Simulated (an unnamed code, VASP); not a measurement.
# One calculation of Mg5ZnO6, two programs

Contents of INCAR:

```
ALGO     = Normal         # electronic algorithm
EDIFF    = 1E-7           # SCF threshold, eV
EDIFFG   = -0.025         # ionic threshold
ENCUT    = 600            # plane-wave cutoff, eV
GGA      = PE             # functional
IBRION   = 2              # ionic algorithm
ISIF     = 3              # what is computed and relaxed
ISMEAR   = 0              # smearing method
LASPH    = True           # aspherical terms in the spheres
LCHARG   = False          # write CHGCAR
LREAL    = False          # projectors in reciprocal space
LWAVE    = False          # write WAVECAR
NELM     = 60             # most SCF steps
NSW      = 80             # ionic steps
PREC     = Accurate       # precision mode
SIGMA    = 0.1            # smearing width, eV
```

File KPOINTS:

```
k-points
0
Gamma
  4 4 1
```

Contents of POSCAR:

```
Mg5ZnO6
1.0
    3.0073684872     -0.0262227857     -0.0125522464
   -0.0262227857      3.0084063725      0.0208879903
   -0.0532228342      0.0885672579     12.8207747591
Mg Zn O
5 1 6
Direct
    0.0104422221     -0.0187112852      0.6667955190
    0.4750460825      0.5084200137      0.4993713802
   -0.0110990892      1.0003357301      0.3379873148
    0.4946703476      0.4950250185      0.1612013081
    0.4712406678      0.4871024693      0.8402685451
    0.0346299708      0.9672643105     -0.0031092311
   -0.0012074139      0.0070676808      0.4965759895
    0.5170794639      0.5106677332      0.3360699098
    1.0263948178     -0.0145337494      0.1660887600
    0.4980798004      0.5279850508     -0.0019825386
    0.9877200565     -0.0078770953      0.8344183345
    0.4970030737      0.5372541229      0.6663147087
```

Input for the unnamed code:

```yaml
crystal:
  lattice:
    - [3.0073684872, -0.0262227857, -0.0125522464]
    - [-0.0262227857, 3.0084063725, 0.0208879903]
    - [-0.0532228342, 0.0885672579, 12.8207747591]
  atoms:
    - { symbol: Mg, position: [0.0104422221, -0.0187112852, 0.666795519] }
    - { symbol: Mg, position: [0.4750460825, 0.5084200137, 0.4993713802] }
    - { symbol: Mg, position: [-0.0110990892, 1.0003357301, 0.3379873148] }
    - { symbol: Mg, position: [0.4946703476, 0.4950250185, 0.1612013081] }
    - { symbol: Mg, position: [0.4712406678, 0.4871024693, 0.8402685451] }
    - { symbol: Zn, position: [0.0346299708, 0.9672643105, -0.0031092311] }
    - { symbol: O, position: [-0.0012074139, 0.0070676808, 0.4965759895] }
    - { symbol: O, position: [0.5170794639, 0.5106677332, 0.3360699098] }
    - { symbol: O, position: [1.0263948178, -0.0145337494, 0.16608876] }
    - { symbol: O, position: [0.4980798004, 0.5279850508, -0.0019825386] }
    - { symbol: O, position: [0.9877200565, -0.0078770953, 0.8344183345] }
    - { symbol: O, position: [0.4970030737, 0.5372541229, 0.6663147087] }
basis:
  ecutwfc: 420
kpoints:
  mp_grid: { grid: [4, 4, 1] }
hamiltonian:
  xc: pbe
scf:
  occupations: { method: gaussian, width: 0.1 }
  lower_state_search: "off"
output:
  forces: true
  stress: true
  eigenvalues: true
relax:
  adjacent_minimum: "off"
  f_tol: 0.025
  max_steps: 60
  cell: { stress_tol: 0.25 }
```

Change from the starting cell: cell x1, atoms moved at random (sigma 0.05 Å) and cell strained at random (1.5 %), then relaxed without symmetry.

Alike in both runs: task relaxation of cell and atoms; functional PBE; k mesh 4 × 4 × 1; occupations gaussian, width 0.1 eV; no spin polarisation.

|  | VASP | unnamed code |
| --- | --- | --- |
| version | VASP 6.6.1 | unnamed code |
| potentials or method | VASP PAW PBE potentials, release 64 (Mg, Zn, O) | scalar-relativistic, plane waves, PAW |
| plane-wave cutoff (eV) | 600 | 420 |
| valence electrons in the cell | 58 | 98 |

The unnamed code gave:

* gap on the k mesh at the Fermi level, each at its own relaxed structure (eV): 2.67
* relaxed volume (Å³/atom): 9.71
* relaxed length of the cell vector where the two differ most in proportion (Å): 12.794

Question: Which values does VASP return?

Answer: gap on the k mesh at the Fermi level, each at its own relaxed structure (eV): 2.66; relaxed volume (Å³/atom): 9.68; relaxed length of the cell vector where the two differ most in proportion (Å): 12.767.

VASP's potentials hold 58 valence electrons a cell and the unnamed code's 98, so a difference there can come from the potentials and not from the codes.

The k mesh is coarse, so the values compare programs but aren't converged.

Run times:

- unnamed code: 79 s of wall time on 1 thread of an Intel Xeon at 2.5 GHz (Skylake/Cascade Lake), started by `dft run input.yaml --threads 1 --pin off --max-ram 2560MiB --backend cpu --events-out ev --progress --plain --runs-dir out`.

Each run was timed once on a shared host, so it is rough. The unnamed code's time covers its whole relaxation, of 6 steps. The unnamed code was a development build.
